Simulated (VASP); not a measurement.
# H (Im-3m) in VASP: a series of runs, part 2 of 2

VASP 6.6.1. The steps go on from the part before.

### 4 Electric field gradients, PBE

File INCAR:

```
PREC = Accurate ; ENCUT = 520
EDIFF = 1E-8 ; ISMEAR = -1
SIGMA = 0.05 ; LREAL = F
LASPH = T ; NELM = 60
ALGO = Normal ; ISIF = 2
LWAVE = F ; LCHARG = F
GGA = PE ; LEFG = T
NBANDS = 6
```

File KPOINTS:

```
Automatic mesh
0
Gamma
  20 20 20
```

File POSCAR:

```
H
1.0
   -0.8898372706      0.8898372706      0.8898372706
    0.8898372706     -0.8898372706      0.8898372706
    0.8898372706      0.8898372706     -0.8898372706
H
1
Direct
    0.0000000000      0.0000000000      0.0000000000
```

Potentials or basis: VASP PAW PBE potentials, release 64 (H).

The run is started by

```console
> cat potpaw_PBE.64/H/POTCAR > POTCAR
> mpirun -np 1 vasp_std > vasp.out
```

OUTCAR:

```text
PREC = Accurate
   ENCUT = 520
   EDIFF = 1E-8
   ISMEAR = -1
   LREAL = F
   LASPH = T
   NELM = 60
   ISIF = 2
   GGA = PE

 ion  position               nearest neighbor table
   1  0.000  0.000  0.000-

  LATTYP: Found a body centered cubic cell.
 ALAT       =     1.7796745412

  Lattice vectors:

 A1 = (  -0.8898372706,   0.8898372706,   0.8898372706)
 A2 = (   0.8898372706,  -0.8898372706,   0.8898372706)
 A3 = (   0.8898372706,   0.8898372706,  -0.8898372706)

Analysis of symmetry for initial positions (statically):
=====================================================================
 Subroutine PRICEL returns:
 Original cell was already a primitive cell.

 Routine SETGRP: Setting up the symmetry group for a
 body centered cubic supercell.

 Subroutine GETGRP returns: Found 48 space group operations
 (whereof 48 operations were pure point group operations)
 out of a pool of 48 trial point group operations.

The static configuration has the point symmetry O_h .

Analysis of symmetry for dynamics (positions and initial velocities):
=====================================================================
 Subroutine PRICEL returns:
 Original cell was already a primitive cell.

 Routine SETGRP: Setting up the symmetry group for a
 body centered cubic supercell.

 Subroutine GETGRP returns: Found 48 space group operations
 (whereof 48 operations were pure point group operations)
 out of a pool of 48 trial point group operations.

The dynamic configuration has the point symmetry O_h .

 Subroutine INISYM returns: Found 48 space group operations
 (whereof 48 operations are pure point group operations),
 and found     1 'primitive' translations

----------------------------------------------------------------------------------------

                                     Primitive cell

  volume of cell :       2.8183

  direct lattice vectors                    reciprocal lattice vectors
    -0.889837271  0.889837271  0.889837271     0.000000000  0.561900492  0.561900492
     0.889837271 -0.889837271  0.889837271     0.561900492  0.000000000  0.561900492
     0.889837271  0.889837271 -0.889837271     0.561900492  0.561900492  0.000000000

  length of vectors
     1.541243363  1.541243363  1.541243363     0.794647296  0.794647296  0.794647296

  position of ions in fractional coordinates (direct lattice)
     0.000000000  0.000000000  0.000000000

  ion indices of the primitive-cell ions
   primitive index   ion index
                 1           1

----------------------------------------------------------------------------------------

 KPOINTS: Automatic mesh

Automatic generation of k-mesh.
 Grid dimensions read from file:
 generate k-points for:   20   20   20

 Generating k-lattice:

  Cartesian coordinates                     Fractional coordinates (reciprocal lattice)
[... 56 lines left out ...]
   LSORBIT =      F    spin-orbit coupling
   LASPH  =      T    aspherical Exc in radial PAW
   ENCUT  =  520.0 eV  38.22 Ry    6.18 a.u.   2.87  2.87  2.87*2*pi/ulx,y,z
   NELM   =     60;   NELMIN=  2; NELMDL= -5     # of ELM steps
   EDIFF  = 0.1E-07   stopping-criterion for ELM
   LREAL  =      F    real-space projection
   EDIFFG = 0.1E-06   stopping-criterion for IOM
   NSW    =      0    number of steps for IOM
   IBRION =     -1    ionic relax: 0-MD 1-quasi-New 2-CG
   NFREE  =      0    steps in history (QN), initial steepest desc. (CG)
   ISIF   =      2    stress and relaxation
   ISYM   =      2    0-nonsym 1-usesym 2-fastsym
   POTIM  = 0.5000    time-step for ionic-motion
   TEBEG  =    0.0;   TEEND  =   0.0 temperature during run
   PSTRESS=    0.0 pullay stress
   NELECT =       1.0000    total number of electrons
   NUPDOWN=      -1.0000    fix difference up-down
   EMIN   =  10.00;   EMAX   =-10.00  energy-range for DOS
   EFERMI =   0.00;   METHOD = LEGACY
   ISMEAR =    -1;   SIGMA  =   0.05  broadening in eV -4-tet -1-fermi 0-gaus
   EFERMI_NEDOS =   21; number of points for ismear=-14 and -15
   IALGO  =     38    algorithm
   IMIX   =      4    mixing-type and parameters
     AMIX     =   0.40;   BMIX     =  1.00
     AMIX_MAG =   1.60;   BMIX_MAG =  1.00
  volume/ion in A,a.u.               =       2.82        19.02
  Fermi-wavevector in a.u.,A,eV,Ry     =   1.158984  2.190163 18.275954  1.343245
  Thomas-Fermi vector in A             =   2.295581
   LORBIT       =      0    0 simple, 1 ext, 2 COOP (PROOUT), +10 PAW based schemes
   GGA     = PE    functional components
   LHFCALC =     F    Hartree Fock is set to
   AEXX    =    0.0000 exact exchange contribution
   IVDW    =     0    specifies the selected vdW correction
   LEPSILON=     F    determine dielectric tensor
   LRPA    =     F    only Hartree local field effects (RPA)
 non-spin polarized calculation
  energy-cutoff  :      520.00
  volume of cell :        2.82
 maximum number of plane-waves:        83
   NGX =  5   NGY =  5   NGZ =  5

 number of electron       1.0000000 magnetization

 Free energy of the ion-electron system (eV)
  ---------------------------------------------------
  ext. energy  EPLUGINS =         0.00000000
  ---------------------------------------------------
  free energy    TOTEN  =        -2.13651762 eV

  energy without entropy =       -2.13570841  energy(sigma->0) =       -2.13611301

 E-fermi :   3.2920     XC(G=0): -11.3062

 val. band max:        3.2779444221   @ k =   0.3500   0.1000   0.0500
 cond. band min:       3.3615651373   @ k =  -0.3000   0.4000   0.2000
 fundamental gap:      0.0836207151
 Fermi energy:         3.2919692243

 k-point     1 :       0.0000    0.0000    0.0000
  band No.  band energies     occupation
      1     -13.7430      2.00000
      2      61.9067      0.00000
      3      79.8515      0.00000
      4      79.8515      0.00000
      5      79.8515      0.00000
      6      84.8516      0.00000
[... 199 lines left out ...]
 k-point    24 :       0.2500    0.1000    0.0000
  band No.  band energies     occupation
      1      -4.8369      2.00000
      2      32.6914      0.00000
      3      48.3317      0.00000
      4      59.0027      0.00000
      5      66.8274      0.00000
      6      78.0334      0.00000

 [... further k-points ...]
[... 5 lines left out ...]
  --------------------------------------------------------------------------------------
  -------------------------------------------------------------------------------------
  Total        0.0966608      0.0966608      0.0966608     -0.0000000     -0.0000000      0.0000000
  in kB       54.9501824     54.9501824     54.9501824     -0.0000000     -0.0000000      0.0000000
  external PRESSURE =      54.9501824 kB  Pullay stress =       0.0000000 kB

 VOLUME and BASIS-vectors are now :
 -----------------------------------------------------------------------------
  energy-cutoff  :      520.00
  volume of cell :        2.82
      direct lattice vectors                 reciprocal lattice vectors
    -0.889837271  0.889837271  0.889837271     0.000000000  0.561900492  0.561900492
     0.889837271 -0.889837271  0.889837271     0.561900492  0.000000000  0.561900492
     0.889837271  0.889837271 -0.889837271     0.561900492  0.561900492  0.000000000

 POSITION                                       TOTAL-FORCE (eV/Angst)
 -----------------------------------------------------------------------------------
      0.00000      0.00000      0.00000         0.000000      0.000000     -0.000000
 -----------------------------------------------------------------------------------
    total drift:                               -0.000000      0.000000      0.000000

  FREE ENERGIE OF THE ION-ELECTRON SYSTEM (eV)
  ---------------------------------------------------
  free  energy   TOTEN  =        -2.1365176158 eV

  energy  without entropy=       -2.1357084116  energy(sigma->0) =       -2.13611301

 Electric field gradients (V/A^2)
---------------------------------------------------------------------
 ion       V_xx      V_yy      V_zz      V_xy      V_xz      V_yz
---------------------------------------------------------------------
   1      -0.000    -0.000    -0.000    -0.000    -0.000    -0.000
---------------------------------------------------------------------

 Electric field gradients after diagonalization (V/A^2)
 (convention: |V_zz| > |V_xx| > |V_yy|)
----------------------------------------------------------------------
 ion       V_xx      V_yy      V_zz     asymmetry (V_yy - V_xx)/ V_zz
----------------------------------------------------------------------
   1       0.000     0.000    -0.001       0.000
----------------------------------------------------------------------

           NMR quadrupolar parameters

 Cq : quadrupolar parameter    Cq=e*Q*V_zz/h
 eta: asymmetry parameters     (V_yy - V_xx)/ V_zz
 Q  : nuclear electric quadrupole moment in mb (millibarn)
----------------------------------------------------------------------
 ion       Cq(MHz)       eta       Q (mb)
----------------------------------------------------------------------
   1      -0.000       0.000       1.000
----------------------------------------------------------------------
```

OSZICAR:

```text
N       E                     dE             d eps       ncg     rms          rms(c)
DAV:   1    -0.212065461637E+01   -0.21207E+01   -0.19572E+02  3828   0.659E+01
DAV:   2    -0.213667391293E+01   -0.16019E-01   -0.15743E-01  3906   0.244E+00
DAV:   3    -0.213667588560E+01   -0.19727E-05   -0.19731E-05  3654   0.204E-02
DAV:   4    -0.213667588595E+01   -0.34939E-09   -0.13613E-10  3906   0.409E-05
DAV:   5    -0.213667588586E+01    0.92463E-10   -0.28311E-14  3486   0.492E-08    0.359E-01
DAV:   6    -0.213662623229E+01    0.49654E-04   -0.19789E-06  3594   0.131E-02    0.216E-01
DAV:   7    -0.213651780513E+01    0.10843E-03   -0.49351E-06  3702   0.175E-02    0.245E-03
DAV:   8    -0.213651766345E+01    0.14168E-06   -0.95064E-09  3486   0.680E-04    0.882E-04
DAV:   9    -0.213651762144E+01    0.42009E-07   -0.25753E-09  3216   0.329E-04    0.203E-05
DAV:  10    -0.213651761585E+01    0.55962E-08   -0.71370E-12  1716   0.218E-05
   1 F= -.21365176E+01 E0= -.21361130E+01  d E =-.809204E-03
```

Wall time 2.7 s (1 thread of AMD EPYC 9R45 (Zen 5), shared host); peak memory 0.07 GiB.

What came out:

```yaml
Free_energy: -2.1365 eV
Pressure: 5.5 GPa
```

Levels at points of the mesh, in eV from the Fermi level:
```tsv
k point	band 1	band 2
(0.00, 0.00, 0.00)	-17.03	58.61
(0.50, 0.00, 0.00)	2.41	10.78
(0.50, 0.50, 0.50)	16.20	33.16
```

Caveat: without QUAD_EFG the Cq values of the log hold for a quadrupole moment of 1 mb, not for the nuclei.
